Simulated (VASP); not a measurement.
Runs of VASP 6.6.1 on RaS. The structure is that of space group P-6m2 (No. 187), or close to it. The cells are those of the table. 

```csv
task,cell,cutoff (eV),gap on the mesh (eV),pressure (GPa)
relaxation of shape and atoms at fixed volume,"relaxed from a = 4.514, b = 4.514, c = 4.122 Å, angles 90.0, 90.0, 120.0°, 2 atoms",600,2.43,-0.8
single point,"a = 4.484, b = 4.484, c = 4.095 Å, angles 89.7, 90.6, 120.0°, 2 atoms",520,2.44,(a)
single point,"a = 4.601, b = 4.601, c = 4.162 Å, angles 90.0, 90.0, 120.0°, 2 atoms",520,2.37,-2.3
single point,"a = 4.521, b = 4.521, c = 4.110 Å, angles 90.0, 90.0, 120.0°, 2 atoms",520,2.43,-0.8
relaxation of shape and atoms at fixed volume,"relaxed from a = 4.594, b = 4.594, c = 4.176 Å, angles 90.0, 90.0, 120.0°, 2 atoms",600,2.37,-2.3
```

Alike in all rows: level r2SCAN; potentials or basis VASP PAW PBE potentials, release 64 (Ra_sv, S); no spin polarisation; k mesh 6 × 6 × 6; smearing gaussian 0.05 eV.

Task: Fill in the values left out.

Result: (a) -0.1.

Caveats: the PAW data sets were made with another functional, which shifts forces and pressure a little; spin-orbit coupling is left out, which moves the levels of the heavy elements.

A k mesh can miss the band edges, and the runs leave out spin-orbit coupling on Ra.

Wall time of the runs with 2 atoms in the input: r2SCAN single point (3 runs), 54 s to 2 min each; r2SCAN cell relaxation (2 runs), 91 s to 2.9 min each. They ran on one MPI rank of AMD EPYC 7R13 (Zen 3) or Intel Xeon 6975P-C (Granite Rapids). Launch command: `mpirun -np 1 vasp_std > vasp.out`. This isn't a like-for-like benchmark. The hosts were shared with other jobs, which can slow a run.
